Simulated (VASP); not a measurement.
# RbBr: electric field gradients with PBEsol

RbBr:

```
Rb Br
1.0
     0.00000    3.42750    3.49605
     3.42750    0.00000    3.49605
     3.42750    3.42750    0.00000
Rb Br
1 1
Cartesian
  0.0000 0.0000 0.0000
  3.4275 3.4275 3.4960
```

This cell differs from its parent crystal: zz strain of +2 %.

| Property | Result |
| --- | --- |
| Program | VASP 6.6.1 |
| Task | electric field gradients |
| Functional | PBEsol |
| Potentials or basis | VASP PAW PBE potentials, release 64 (Rb_sv, Br) |
| Cutoff | 520 eV |
| k mesh | 7 × 7 × 7 |
| Occupations | fermi-dirac, width 0.03 eV |
| Spin | no spin polarisation |
| Dipole correction | no |
| Further INCAR settings | ALGO = Normal; EDIFF = 1e-08; NBANDS = 15 |

```json
{
 "Pressure": "-0.3 GPa",
 "Band gap on the k mesh": "4.16 eV",
 "Largest electric field gradient by atom": "Rb +5.8; Br +3.9 V/Å²"
}
```

Stress tensor (GPa, compression positive):
```
-0.11  0.00  0.00
 0.00 -0.11  0.00
 0.00  0.00 -0.59
```

Levels at points of the mesh, in eV from the valence-band top:
| k point | band 5 | band 6 | band 7 | band 8 | band 9 | band 10 | band 11 | band 12 |
| --- | --- | --- | --- | --- | --- | --- | --- | --- |
| (0.00, 0.00, 0.00) | -8.49 | -0.02 | 0.00 | 0.00 | 4.16 | 7.11 | 7.23 | 7.23 |

Electric field gradients, principal values (V/Å²):
| atom | least | middle | greatest (by size) |
| --- | --- | --- | --- |
| 1 Rb | -2.922 | -2.922 | 5.844 |
| 2 Br | -1.938 | -1.939 | 3.878 |

Wall time 64 s on 1 thread of Intel(R) Xeon(R) Platinum 8259CL CPU @ 2.50GHz (Skylake/Cascade Lake), with other jobs on the host, peak memory 0.23 GiB.

Caveat: the cell differs from its parent crystal (zz strain of +2 %); without QUAD_EFG the Cq values of the log hold for a quadrupole moment of 1 mb, not for the nuclei; the PAW data sets were made with another functional, which shifts forces and pressure a little. A k mesh can miss the band edges.
